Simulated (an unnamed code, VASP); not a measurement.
Mg4S in VASP and in the unnamed code

```
CELL_PARAMETERS angstrom
4.93487 0.00000 0.00000
0.00000 4.93487 0.00000
0.00000 0.00000 4.93487
ATOMIC_POSITIONS crystal
Mg 0.00000 0.50000 0.50000
Mg 0.50000 0.50000 0.00000
Mg 0.50000 0.00000 0.50000
Mg 0.00000 0.00000 0.00000
S 0.50000 0.50000 0.50000
```

Change from the starting cell: species swapped into the Fe4N type (Pm-3m, No. 221).

Alike in both runs: functional PBE; k mesh 4 × 4 × 4; occupations gaussian, width 0.2 eV; no spin polarisation.

The unnamed code relaxed the structure, and its values are those at the end. VASP's run is a single point on that final structure, the one shown.

```csv
,VASP,unnamed code
version,VASP 6.6.1,unnamed code
potentials or method,"VASP PAW PBE potentials, release 64 (Mg, S)","scalar-relativistic, plane waves, PAW"
plane-wave cutoff (eV),600,420
valence electrons in the cell,14,46
```

The unnamed code gave:

- gap on the k mesh at the Fermi level (eV): none
- pressure (GPa): 0.2

Question: Estimate VASP's values.

Answer: gap on the k mesh at the Fermi level (eV): none; pressure (GPa): 0.1.

A gap of «none» marks a metal or a gap that the smearing closes. VASP's potentials hold 14 valence electrons a cell and the unnamed code's 46, so a difference there can come from the potentials and not from the codes.

Time and hardware:

- unnamed code: 17 s of wall time on 1 thread of an AMD EPYC (Zen 3), started by `dft run input.yaml --threads 1 --pin off --max-ram 2560MiB --backend cpu --events-out ev --progress --plain --runs-dir out`.

Each run was timed once on a host shared with other jobs, which can slow it. The unnamed code's time covers its whole relaxation, of 5 steps. The unnamed code was a development build. These times show the scale of the cost.
